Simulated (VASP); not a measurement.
Wanted: the native input for a VASP 6.6.1 run.

| Property | Result |
| --- | --- |
| Task | single point |
| Functional | LDA |
| Potentials or basis | VASP PAW LDA potentials, release 64 (W_sv, S) |
| Cutoff | 520 eV |
| k mesh | 12 × 12 × 2 |
| Occupations | gaussian, width 0.05 eV |
| Spin | no spin polarisation |
| Dipole correction | no |
| Further INCAR settings | ALGO = Normal; EDIFF = 1e-07; NBANDS = 35 |

The structure of WS2 lies in POSCAR:

```
WS2
1.0
    3.0482563621      0.1719529230      0.1719529230
   -1.3752125815      2.5538909853      0.0629391381
    1.2838415798      1.2838415798     22.7590098241
W S
2 4
Direct
    0.3333333333      0.6666666667      0.6302757360
    0.6666666667      0.3333333333      0.3697242640
    0.3333333333      0.6666666667      0.3028928957
    0.6666666667      0.3333333333      0.5633280735
    0.3333333333      0.6666666667      0.4366719265
    0.6666666667      0.3333333333      0.6971071043
```

One way to write it, as run:

INCAR

```
SYSTEM = WS2
PREC = Accurate ; ENCUT = 520
EDIFF = 1E-7 ; ISMEAR = 0
SIGMA = 0.05 ; LREAL = .False.
LASPH = .True. ; NELM = 100
ALGO = Normal ; ISIF = 2
LWAVE = .False. ; LCHARG = .False.
GGA = CA ; NBANDS = 35
```

KPOINTS

```
Automatic mesh
0
Gamma
  12 12 2
  0 0 0
```

Potentials or basis: VASP PAW LDA potentials, release 64 (W_sv, S).

Command:

```console
$ cat potpaw_LDA.64/W_sv/POTCAR potpaw_LDA.64/S/POTCAR > POTCAR
$ mpirun -np 1 vasp_std > vasp.out
```

It gave:

```json
{
  "Largest force": "4.195 eV/Å",
  "Band gap on the k mesh": "1.00 eV (least direct gap 1.36 eV)"
}
```

Caveat: there is no dipole correction, which matters where the two faces differ; spin-orbit coupling is left out, which moves the levels of the heavy elements.

Run time: 28 min on 1 thread of AMD EPYC (Zen 3), on a shared host, peak memory 0.74 GiB.
